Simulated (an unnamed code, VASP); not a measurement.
# One calculation of ZnGeP2, two programs

```xyz
8
Lattice="-2.6416 2.6416 5.2046 2.6416 -2.6416 5.2046 2.6416 2.6416 -5.2046" Properties=species:S:1:pos:R:3 pbc="T T T"
Zn    0.0000    2.6416    2.6023
Zn    0.0000    0.0000    0.0000
Ge    2.6416    0.0000    2.6023
Ge    0.0000    0.0000    5.2046
P     1.3208   -1.3116    3.9035
P     1.3116    1.3208    6.5058
P     1.3300    1.3208    1.3012
P     1.3208    3.9532   -1.3012
```

Change from the starting cell: hydrostatic strain -3.0%.

Alike in both runs: task single point; functional r2SCAN; k mesh 6 × 6 × 6; no spin polarisation.

|  | VASP | unnamed code |
| --- | --- | --- |
| version | VASP 6.6.1 | unnamed code |
| potentials or method | VASP PAW PBE potentials, release 64 (Zn, Ge_d, P) | plane waves, PAW |
| plane-wave cutoff (eV) | 550 | 500 |
| occupations | gaussian, width 0.01 eV | fixed |
| valence electrons in the cell | 72 | 72 |

```tsv
	VASP	unnamed code	unnamed code less VASP
gap on the k mesh at the Fermi level (eV)	1.38	1.37	-0.013
pressure (GPa)	9.4	9.5	+0.09
rms of the force components (eV/Å)	0.007	0.000	-0.0070
```

VASP's potentials were made for PBE, not for r2SCAN. Atom by atom the forces differ by 0.007 eV/Å (rms over components).

How long it took:

- unnamed code: 16 s of wall time on 2 threads of an AMD EPYC 7R13 (Zen 3), started by `dft run input.yaml --threads 2 --pin off --max-ram 20275MiB --backend cpu --events-out ev --progress --plain --runs-dir out`.

Each run was timed once on a shared host, so it is rough. A time includes anything else that the run computed. The unnamed code was a development build.
